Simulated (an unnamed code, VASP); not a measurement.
NaAs2O5 in VASP and in the unnamed code

Contents of INCAR:

```
SYSTEM = NaAs2O5
PREC     = Accurate       ! precision mode
ENCUT    = 600            ! plane-wave cutoff, eV
EDIFF    = 1E-7           ! SCF threshold, eV
ISMEAR   = 0              ! smearing method
SIGMA    = 0.1            ! smearing width, eV
LREAL    = .False.        ! projectors in reciprocal space
LASPH    = .True.         ! aspherical terms in the spheres
NELM     = 120            ! most SCF steps
ALGO     = Normal         ! electronic algorithm
ISIF     = 3              ! what is computed and relaxed
LWAVE    = .False.        ! write WAVECAR
LCHARG   = .False.        ! write CHGCAR
GGA      = PE             ! functional
IBRION   = 2              ! ionic algorithm
NSW      = 90             ! ionic steps
EDIFFG   = -0.04          ! ionic threshold
GGA_COMPAT= .False.      
NELMIN   = 4
```

KPOINTS

```
Automatic mesh
0
Gamma
  3 3 6
  0 0 0
```

Contents of POSCAR:

```
NaAs2O5
1.0
    5.9708696100      0.0000000000      0.0000000000
   -2.9854348100      5.1709247700      0.0000000000
    0.0000000000      0.0000000000      3.5931810500
Na As O
1 2 5
Direct
    0.0000000000      0.0000000000      0.0000000000
    0.3333333300      0.6666666700      0.5000000000
    0.6666666700      0.3333333300      0.5000000000
    0.3333333300      0.6666666700      0.0000000000
    0.0000000000      0.5000000000      0.5000000000
    0.5000000000      0.5000000000      0.5000000000
    0.5000000000      0.0000000000      0.5000000000
    0.6666666700      0.3333333300      0.0000000000
```

Input for the unnamed code:

```yaml
crystal:
  lattice:
    - [5.97086961, 0.0, 0.0]
    - [-2.98543481, 5.17092477, 0.0]
    - [0.0, 0.0, 3.59318105]
  atoms:
    - { symbol: Na, position: [0.0, 0.0, 0.0] }
    - { symbol: As, position: [0.33333333, 0.66666667, 0.5] }
    - { symbol: As, position: [0.66666667, 0.33333333, 0.5] }
    - { symbol: O, position: [0.33333333, 0.66666667, 0.0] }
    - { symbol: O, position: [0.0, 0.5, 0.5] }
    - { symbol: O, position: [0.5, 0.5, 0.5] }
    - { symbol: O, position: [0.5, 0.0, 0.5] }
    - { symbol: O, position: [0.66666667, 0.33333333, 0.0] }
basis:
  ecutwfc: 420
kpoints:
  mp_grid: { grid: [3, 3, 6] }
hamiltonian:
  xc: pbe
scf:
  occupations: { method: gaussian, width: 0.1 }
  lower_state_search: "off"
output:
  forces: true
  stress: true
  eigenvalues: true
relax:
  adjacent_minimum: "off"
  f_tol: 0.04
  max_steps: 70
  cell: { stress_tol: 0.4 }
```

Alike in both runs: task relaxation of cell and atoms; functional PBE; k mesh 3 × 3 × 6; occupations gaussian, width 0.1 eV; no spin polarisation.

|  | VASP | unnamed code |
| --- | --- | --- |
| version | VASP 6.6.1 | unnamed code |
| potentials or method | VASP PAW PBE potentials, release 64 (Na_pv, As, O), cutoff 600 eV | scalar-relativistic, plane waves, PAW |
| valence electrons in the cell | 47 | 69 |

VASP gave:

| Property | Result |
| --- | --- |
| gap on the k mesh at the Fermi level, each at its own relaxed structure (eV) | none |
| relaxed volume (Å³/atom) | 16.03 |
| relaxed cell length with the largest relative difference (Å) | 6.310 |

**Question.** Which values does the unnamed code return?

**Answer.** gap on the k mesh at the Fermi level, each at its own relaxed structure (eV): none; relaxed volume (Å³/atom): 15.98; relaxed cell length with the largest relative difference (Å): 6.300.

A gap of «none» marks a metal or a gap that the smearing closes. VASP's potentials hold 47 valence electrons a cell and the unnamed code's 69, so a difference there can come from the potentials and not from the codes.

The k mesh is coarse, so the values compare programs but aren't converged. Noted on VASP's run: the volume moved by over 15 %.

Cost of the runs:

|  | VASP | unnamed code |
| --- | --- | --- |
| wall time | not given | 24 s |
| run on | 1 core | 1 thread |
| processor | Intel Xeon 8259CL | Intel Xeon Platinum 8375C (Ice Lake) |
| launch command | `mpirun -np 1 vasp_std > vasp.out` | `dft run input.yaml --threads 1 --pin off --max-ram 2048MiB --backend cpu --events-out ev --progress --plain --runs-dir out` |

Each time is that of a single run on a shared host, so it is rough. The unnamed code's time covers its whole relaxation, of 7 steps. The unnamed code was a development build. These times show the scale of the cost.
